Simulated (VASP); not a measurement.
Set up this calculation in VASP 6.6.1, as the native input.

- Task: single point
- Functional: PBE
- Potentials or basis: VASP PAW PBE potentials, release 64 (B)
- Cutoff: 520 eV
- k mesh: 6 × 6 × 4
- Occupations: gaussian, width 0.1 eV
- Spin: no spin polarisation
- Dipole correction: no
- Further INCAR settings: ALGO = Normal; EDIFF = 1e-06; NBANDS = 18

The structure of B lies in POSCAR:

```
B
1.0
    1.4374050645     -2.7370706962      0.0000000000
    1.4374050645      2.7370706962      0.0000000000
    0.0000000000      0.0000000000      5.4663348331
B
6
Direct
    0.1554148250      0.8445851750      0.7049097508
    0.8445851750      0.1554148250      0.7049097508
    0.8445851750      0.1554148250      0.2950902492
    0.1554148250      0.8445851750      0.2950902492
    0.3467397086      0.6532602914      0.0000000000
    0.6532602914      0.3467397086      0.0000000000
```

The cell was generated, and may not be a known phase.

One way to write it, as run:

INCAR

```
ALGO = Normal
EDIFF = 1E-6
ENCUT = 520
GGA = PE
ISIF = 2
ISMEAR = 0
LASPH = T
LCHARG = F
LREAL = F
LWAVE = F
NBANDS = 18
NELM = 60
PREC = Accurate
SIGMA = 0.1
```

KPOINTS

```
k-points
0
Gamma
  6 6 4
```

Potentials or basis: VASP PAW PBE potentials, release 64 (B).

Command:

```bash
$ cat potpaw_PBE.64/B/POTCAR > POTCAR
$ mpirun -np 1 vasp_std > vasp.out
```

It gave:

- Pressure: 0.0 GPa
- Largest force: 0.010 eV/Å
- Band gap on the k mesh: zero (bands 9 and 10 overlap by 3.23 eV)

Caveat: the k points lie up to 0.41 Å⁻¹ apart, too coarse for converged energies and pressures of a metal.

Run time: 20 s on 1 thread of Intel(R) Xeon(R) Platinum 8488C (Sapphire Rapids), with other jobs on the host, peak memory 0.16 GiB.
